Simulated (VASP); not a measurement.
# BN (P6_3/mmc) in VASP: notebook

Runs on BN. Level: PBE. Tasks: single point, relaxation of cell and atoms.

All numbers are computed with VASP 6.6.1; they aren't measurements. Logs are shortened: lines on timing, memory, paths and dates and some standing lists are left out, and cuts for length are marked.

## (1) The cell of the first run

The structure is hexagonal, space group P6_3/mmc (No. 194). The conventional cell has a = 2.489 Å, b = 2.489 Å, c = 5.761 Å, α = 90.00°, β = 90.00°, γ = 120.00°. Within 1.9 Å of B (site symmetry -6m2) lie 3 N at 1.44 Å. N (site symmetry -6m2) has 3 B at 1.44 Å within 1.9 Å.

## (2) Single point, PBE

File INCAR:

```
SYSTEM = BN
PREC = Accurate
ENCUT = 600
EDIFF = 1E-6
ISMEAR = 0
SIGMA = 0.02
LREAL = .False.
LASPH = .True.
NELM = 120
ALGO = Normal
ISIF = 2
LWAVE = .False.
LCHARG = .False.
GGA = PE
NBANDS = 16
GGA_COMPAT = .False.
```

File KPOINTS:

```
regular mesh
0
Gamma
  12 12 4
  0 0 0
```

File POSCAR:

```
BN
1.0
    2.4889053939      0.0000000000      0.0000000000
   -1.2444526970      2.1554552988      0.0000000000
    0.0000000000      0.0000000000      5.7609578719
B N
2 2
Direct
    0.3333333333      0.6666666667      0.2500000000
    0.6666666667      0.3333333333      0.7500000000
    0.3333333333      0.6666666667      0.7500000000
    0.6666666667      0.3333333333      0.2500000000
```

Potentials or basis: VASP PAW PBE potentials, release 64 (B, N).

The run is started by

```bash
$ cat potpaw_PBE.64/B/POTCAR potpaw_PBE.64/N/POTCAR > POTCAR
$ mpirun -np 1 vasp_std > vasp.out
```

OUTCAR:

```text
SYSTEM = BN
   PREC = Accurate
   ENCUT = 600
   EDIFF = 1E-6
   ISMEAR = 0
   LREAL = .False.
   LASPH = .True.
   NELM = 120
   ISIF = 2
   GGA = PE

 ion  position               nearest neighbor table
   1  0.333  0.667  0.250-   4 1.44   4 1.44   4 1.44
   2  0.667  0.333  0.750-   3 1.44   3 1.44   3 1.44
   3  0.333  0.667  0.750-   2 1.44   2 1.44   2 1.44
   4  0.667  0.333  0.250-   1 1.44   1 1.44   1 1.44

  LATTYP: Found a hexagonal cell.
 ALAT       =     2.4889053939
 C/A-ratio  =     2.3146552239

  Lattice vectors:

 A1 = (   2.4889053939,   0.0000000000,   0.0000000000)
 A2 = (  -1.2444526970,   2.1554552988,   0.0000000000)
 A3 = (   0.0000000000,   0.0000000000,   5.7609578719)

Analysis of symmetry for initial positions (statically):
=====================================================================
 Subroutine PRICEL returns:
 Original cell was already a primitive cell.

 Routine SETGRP: Setting up the symmetry group for a
 hexagonal supercell.

 Subroutine GETGRP returns: Found 24 space group operations
 (whereof 12 operations were pure point group operations)
 out of a pool of 24 trial point group operations.

The static configuration has the point symmetry D_3d.
 The point group associated with its full space group is D_6h.

Analysis of symmetry for dynamics (positions and initial velocities):
=====================================================================
 Subroutine PRICEL returns:
 Original cell was already a primitive cell.

 Routine SETGRP: Setting up the symmetry group for a
 hexagonal supercell.

 Subroutine GETGRP returns: Found 24 space group operations
 (whereof 12 operations were pure point group operations)
 out of a pool of 24 trial point group operations.

The dynamic configuration has the point symmetry D_3d.
 The point group associated with its full space group is D_6h.

 Subroutine INISYM returns: Found 24 space group operations
 (whereof 12 operations are pure point group operations),
 and found     1 'primitive' translations

----------------------------------------------------------------------------------------

                                     Primitive cell

  volume of cell :      30.9060

  direct lattice vectors                    reciprocal lattice vectors
     2.488905394  0.000000000  0.000000000     0.401783050  0.231969552  0.000000000
    -1.244452697  2.155455299  0.000000000     0.000000000  0.463939104  0.000000000
     0.000000000  0.000000000  5.760957872     0.000000000  0.000000000  0.173582245

  length of vectors
[... 86 lines left out ...]
   EDIFF  = 0.1E-05   stopping-criterion for ELM
   LREAL  =      F    real-space projection
   EDIFFG = 0.1E-04   stopping-criterion for IOM
   NSW    =      0    number of steps for IOM
   IBRION =     -1    ionic relax: 0-MD 1-quasi-New 2-CG
   NFREE  =      0    steps in history (QN), initial steepest desc. (CG)
   ISIF   =      2    stress and relaxation
   ISYM   =      2    0-nonsym 1-usesym 2-fastsym
   POTIM  = 0.5000    time-step for ionic-motion
   TEBEG  =    0.0;   TEEND  =   0.0 temperature during run
   PSTRESS=    0.0 pullay stress
   NELECT =      16.0000    total number of electrons
   NUPDOWN=      -1.0000    fix difference up-down
   EMIN   =  10.00;   EMAX   =-10.00  energy-range for DOS
   EFERMI =   0.00;   METHOD = LEGACY
   ISMEAR =     0;   SIGMA  =   0.02  broadening in eV -4-tet -1-fermi 0-gaus
   EFERMI_NEDOS =   21; number of points for ismear=-14 and -15
   IALGO  =     38    algorithm
   IMIX   =      4    mixing-type and parameters
     AMIX     =   0.40;   BMIX     =  1.00
     AMIX_MAG =   1.60;   BMIX_MAG =  1.00
  volume/ion in A,a.u.               =       7.73        52.14
  Fermi-wavevector in a.u.,A,eV,Ry     =   1.314521  2.484084 23.510389  1.727965
  Thomas-Fermi vector in A             =   2.444768
   LORBIT       =      0    0 simple, 1 ext, 2 COOP (PROOUT), +10 PAW based schemes
   GGA     = PE    functional components
   LHFCALC =     F    Hartree Fock is set to
   AEXX    =    0.0000 exact exchange contribution
   IVDW    =     0    specifies the selected vdW correction
   LEPSILON=     F    determine dielectric tensor
   LRPA    =     F    only Hartree local field effects (RPA)
 non-spin polarized calculation
 Gauss-broadening in eV      SIGMA  =   0.02
  energy-cutoff  :      600.00
  volume of cell :       30.91
 maximum number of plane-waves:      1050
 NGX is ok and might be reduce to    20

 number of electron      15.9999998 magnetization

 Free energy of the ion-electron system (eV)
  ---------------------------------------------------
  ext. energy  EPLUGINS =         0.00000000
  ---------------------------------------------------
  free energy    TOTEN  =       -34.93980450 eV

  energy without entropy =      -34.93980450  energy(sigma->0) =      -34.93980450

 E-fermi :   3.8215     XC(G=0): -11.0461

 val. band max:        3.6974467506   @ k =   0.3333   0.2500   0.0000
 cond. band min:       7.8020376806   @ k =   0.5000   0.0000   0.2500
 fundamental gap:      4.1045909300
 Fermi energy:         3.8215257760

 k-point     1 :       0.0000    0.0000    0.0000
  band No.  band energies     occupation
      1     -14.5629      2.00000
      2     -13.7680      2.00000
      3      -3.4747      2.00000
      4       0.5128      2.00000
      5       2.2572      2.00000
      6       2.2572      2.00000
[... 433 lines left out ...]
      3      -3.4102      2.00000
      4      -3.2071      2.00000
      5      -0.1415      2.00000
      6      -0.0396      2.00000
[... 8 lines left out ...]
     15      21.4483      0.00000
     16      22.3929      0.00000

 [... further k-points ...]
[... 5 lines left out ...]
  --------------------------------------------------------------------------------------
  -------------------------------------------------------------------------------------
  Total        2.4081140      2.4081140      2.3479337     -0.0000000     -0.0000000     -0.0000000
  in kB      124.8376317    124.8376317    121.7178602     -0.0000000     -0.0000000     -0.0000000
  external PRESSURE =     123.7977079 kB  Pullay stress =       0.0000000 kB

 VOLUME and BASIS-vectors are now :
 -----------------------------------------------------------------------------
  energy-cutoff  :      600.00
  volume of cell :       30.91
      direct lattice vectors                 reciprocal lattice vectors
     2.488905394  0.000000000  0.000000000     0.401783050  0.231969552  0.000000000
    -1.244452697  2.155455299  0.000000000     0.000000000  0.463939104  0.000000000
     0.000000000  0.000000000  5.760957872     0.000000000  0.000000000  0.173582245

 POSITION                                       TOTAL-FORCE (eV/Angst)
 -----------------------------------------------------------------------------------
     -0.00000      1.43697      1.44024        -0.000000      0.000000      0.000000
      1.24445      0.71849      4.32072         0.000000      0.000000      0.000000
     -0.00000      1.43697      4.32072        -0.000000     -0.000000      0.000000
      1.24445      0.71849      1.44024         0.000000      0.000000      0.000000
 -----------------------------------------------------------------------------------
    total drift:                                0.000000     -0.000000      0.000000

  FREE ENERGIE OF THE ION-ELECTRON SYSTEM (eV)
  ---------------------------------------------------
  free  energy   TOTEN  =       -34.9398044997 eV

  energy  without entropy=      -34.9398044997  energy(sigma->0) =      -34.93980450
```

OSZICAR:

```text
N       E                     dE             d eps       ncg     rms          rms(c)
DAV:   1     0.563120927568E+02    0.56312E+02   -0.88828E+03  1840   0.106E+03
DAV:   2    -0.350168749442E+02   -0.91329E+02   -0.83329E+02  2600   0.254E+02
DAV:   3    -0.383839455633E+02   -0.33671E+01   -0.33508E+01  2336   0.474E+01
DAV:   4    -0.384003399245E+02   -0.16394E-01   -0.16392E-01  2312   0.351E+00
DAV:   5    -0.384004433118E+02   -0.10339E-03   -0.10338E-03  2248   0.271E-01    0.114E+01
DAV:   6    -0.352685174563E+02    0.31319E+01   -0.46906E+00  2336   0.183E+01    0.509E+00
DAV:   7    -0.350049920797E+02    0.26353E+00   -0.60749E-01  2392   0.596E+00    0.317E+00
DAV:   8    -0.349438019908E+02    0.61190E-01   -0.18651E-01  2344   0.306E+00    0.446E-01
DAV:   9    -0.349391479999E+02    0.46540E-02   -0.12476E-02  2168   0.105E+00    0.202E-01
DAV:  10    -0.349397505276E+02   -0.60253E-03   -0.10725E-03  2144   0.262E-01    0.330E-02
DAV:  11    -0.349397975136E+02   -0.46986E-04   -0.78131E-05  2264   0.757E-02    0.224E-02
DAV:  12    -0.349398044216E+02   -0.69080E-05   -0.18401E-05  2056   0.336E-02    0.238E-03
DAV:  13    -0.349398044997E+02   -0.78127E-07   -0.39609E-07  1848   0.511E-03
   1 F= -.34939804E+02 E0= -.34939804E+02  d E =-.452531E-20
```

stdout:

```text
POSCAR found type information on POSCAR B N
 POSCAR found :  2 types and       4 ions
 scaLAPACK will be used
 LDA part: xc-table for (Slater+PW92), standard interpolation
 POSCAR, INCAR and KPOINTS ok, starting setup
 FFT: planning ... GRIDC
 FFT: planning ... GRID_SOFT
 FFT: planning ... GRID
 WAVECAR not read
 entering main loop
```

It took 32 s on 1 thread of Intel Xeon 8481C, shared host; peak memory 0.16 GiB.

Results:

| Quantity | Value |
| --- | --- |
| Free energy | -34.9398 eV |
| Pressure | 12.4 GPa |
| Band gap on the k mesh | 4.10 eV (least direct gap 4.33 eV) |

Levels at points of the mesh, in eV from the valence-band top:
```tsv
k point	band 6	band 7	band 8	band 9	band 10	band 11
(0.00, 0.00, 0.00)	-1.44	-1.30	-1.30	6.40	11.47	11.47
(0.50, 0.00, 0.00)	-4.12	-2.16	-0.22	4.12	6.46	9.82
(0.00, 0.00, 0.50)	-1.37	-1.37	-1.37	9.52	9.52	11.65
(0.50, 0.00, 0.50)	-4.23	-1.05	-1.05	4.66	4.66	10.11
```

Caveat: the cell stands under pressure.

## (3) Relaxation of cell and atoms, PBE, target pressure 12.5 GPa, at which the enthalpy is minimised

File INCAR:

```
SYSTEM = BN
PREC = Accurate ; ENCUT = 600
EDIFF = 1E-7 ; ISMEAR = 0
SIGMA = 0.02 ; LREAL = .FALSE.
LASPH = .TRUE. ; NELM = 120
ALGO = Normal ; ISIF = 3
LWAVE = .FALSE. ; LCHARG = .FALSE.
GGA = PE ; IBRION = 2
NSW = 100 ; EDIFFG = -0.002
PSTRESS = 125.0 ; GGA_COMPAT = .FALSE.
NELMIN = 4
```

File KPOINTS:

```
regular mesh
0
G
  12 12 4
  0 0 0
```

POSCAR is that of step 2.

Potentials or basis: VASP PAW PBE potentials, release 64 (B, N).

The run is started by

```bash
$ cat potpaw_PBE.64/B/POTCAR potpaw_PBE.64/N/POTCAR > POTCAR
$ mpirun -np 1 vasp_std > vasp.out
```

Wall time 53 s (1 thread of Intel Xeon 8481C, shared host); peak memory 0.16 GiB.

Results (log left out):

```
Free energy                                                : -34.9326 eV
Relaxed volume                                             : 7.70 Å³/atom
Relaxed cell                                               : a = 2.489 Å, b = 2.489 Å, c = 5.743 Å, α = 90.00°, β = 90.00°, γ = 120.00°
Space group after relaxing (to 0.1 Å)                      : P6_3/mmc (No. 194)
Energy change on relaxing (the run minimises the enthalpy) : +1.8 meV/atom
Ionic steps                                                : 5
Pressure after relaxing                                    : 12.5 GPa
Band gap on the k mesh                                     : 4.10 eV (least direct gap 4.33 eV)
```

Step by step:
| step | energy change (eV) | largest force (eV/Å) | pressure (GPa) | volume (Å³) |
| --- | --- | --- | --- | --- |
| 1 | 0.0000 | 0.0000 | 12.37 | 30.91 |
| 2 | 0.0021 | 0.0000 | 12.46 | 30.88 |
| 3 | 0.0073 | 0.0000 | 12.66 | 30.81 |
| 4 | 0.0072 | 0.0000 | 12.42 | 30.81 |
| 5 | 0.0072 | 0.0000 | 12.50 | 30.81 |

Final structure:
```
B N
1.0
     2.48900    0.00000    0.00000
    -1.24450    2.15553    0.00000
     0.00000    0.00000    5.74313
B N
2 2
Direct
  0.33333 0.66667 0.25000
  0.66667 0.33333 0.75000
  0.33333 0.66667 0.75000
  0.66667 0.33333 0.25000
```

Levels at points of the mesh, in eV from the valence-band top:
| k point | band 6 | band 7 | band 8 | band 9 | band 10 | band 11 |
| --- | --- | --- | --- | --- | --- | --- |
| (0.00, 0.00, 0.00) | -1.44 | -1.30 | -1.30 | 6.44 | 11.47 | 11.47 |
| (0.50, 0.00, 0.00) | -4.11 | -2.18 | -0.21 | 4.12 | 6.48 | 9.81 |
| (0.00, 0.00, 0.50) | -1.37 | -1.37 | -1.37 | 9.57 | 9.57 | 11.64 |
| (0.50, 0.00, 0.50) | -4.23 | -1.05 | -1.05 | 4.66 | 4.66 | 10.11 |

Caveat: the cell is relaxed towards a set pressure, so the run minimises the enthalpy, not the energy. A k mesh can miss the band edges.
